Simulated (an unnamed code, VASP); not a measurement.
**P2Se2O: VASP beside the unnamed code**

The input INCAR:

```
  PREC = Accurate
  ENCUT = 600
  EDIFF = 1E-6
  ISMEAR = 0
  SIGMA = 0.1
  LREAL = False
  LASPH = True
  NELM = 100
  ALGO = Normal
  ISIF = 3
  LWAVE = False
  LCHARG = False
  GGA = PE
  IVDW = 12
  IBRION = 2
  NSW = 90
  EDIFFG = -0.04
```

File KPOINTS:

```
regular mesh
0
Gamma
  4 4 4
```

Contents of POSCAR:

```
P2Se2O
1.0
    3.7442342400      0.0000000000      0.0000000000
    0.0000000000      3.7442342400      0.0000000000
    0.0000000000      0.0000000000      4.5449047200
P Se O
2 2 1
Direct
    0.5000000000      0.5000000000      0.0351810000
    0.0000000000      0.0000000000      0.9327795700
    0.5000000000      0.5000000000      0.4853879000
    0.0000000000      0.0000000000      0.2929877100
    0.0000000000      0.0000000000      0.5820489500
```

Input for the unnamed code:

```yaml
crystal:
  lattice:
    - [3.74423424, 0.0, 0.0]
    - [0.0, 3.74423424, 0.0]
    - [0.0, 0.0, 4.54490472]
  atoms:
    - { symbol: P, position: [0.5, 0.5, 0.035181] }
    - { symbol: P, position: [0.0, 0.0, 0.93277957] }
    - { symbol: Se, position: [0.5, 0.5, 0.4853879] }
    - { symbol: Se, position: [0.0, 0.0, 0.29298771] }
    - { symbol: O, position: [0.0, 0.0, 0.58204895] }
basis:
  ecutwfc: 420
kpoints:
  mp_grid: { grid: [4, 4, 4] }
hamiltonian:
  xc: pbe
  dispersion: d3bj
scf:
  occupations: { method: gaussian, width: 0.1 }
  lower_state_search: "off"
output:
  forces: true
  stress: true
  eigenvalues: true
relax:
  adjacent_minimum: "off"
  f_tol: 0.04
  max_steps: 70
  cell: { stress_tol: 0.4 }
```

Alike in both runs: task relaxation of cell and atoms; functional PBE; dispersion D3(BJ); k mesh 4 × 4 × 4; occupations gaussian, width 0.1 eV; no spin polarisation.

|  | VASP | unnamed code |
| --- | --- | --- |
| version | VASP 6.6.1 | unnamed code |
| potentials or method | VASP PAW PBE potentials, release 64 (P, Se, O), cutoff 600 eV | scalar-relativistic, plane waves, PAW |
| valence electrons in the cell | 28 | 48 |

|  | VASP | unnamed code | unnamed code less VASP |
| --- | --- | --- | --- |
| relaxed volume (Å³/atom) | 16.77 | 21.45 | +4.679 |
| relaxed cell length with the largest relative difference (Å) | 3.388 | 3.703 | +0.3151 |

One of these differences is far larger than is usual between the two programs; its cause wasn't traced. VASP's potentials hold 28 valence electrons a cell and the unnamed code's 48, so a difference there can come from the potentials and not from the codes.

The k mesh is coarse, so the values compare programs but aren't converged. Noted on VASP's run: the volume moved by over 15 %.

Run times:

|  | VASP | unnamed code |
| --- | --- | --- |
| wall time | not given | 105 s |
| run on | 1 core | 1 thread |
| processor | Intel Xeon Platinum 8259CL (Skylake/Cascade Lake) | Intel Xeon at 2.7 GHz |
| launch command | `mpirun -np 1 vasp_std > vasp.out` | `dft run input.yaml --threads 1 --pin off --max-ram 2560MiB --backend cpu --events-out ev --progress --plain --runs-dir out` |

Each run was timed once on a host shared with other jobs, which can slow it. The unnamed code's time covers its whole relaxation, of 28 steps. The unnamed code was a development build. These times show the scale of the cost.
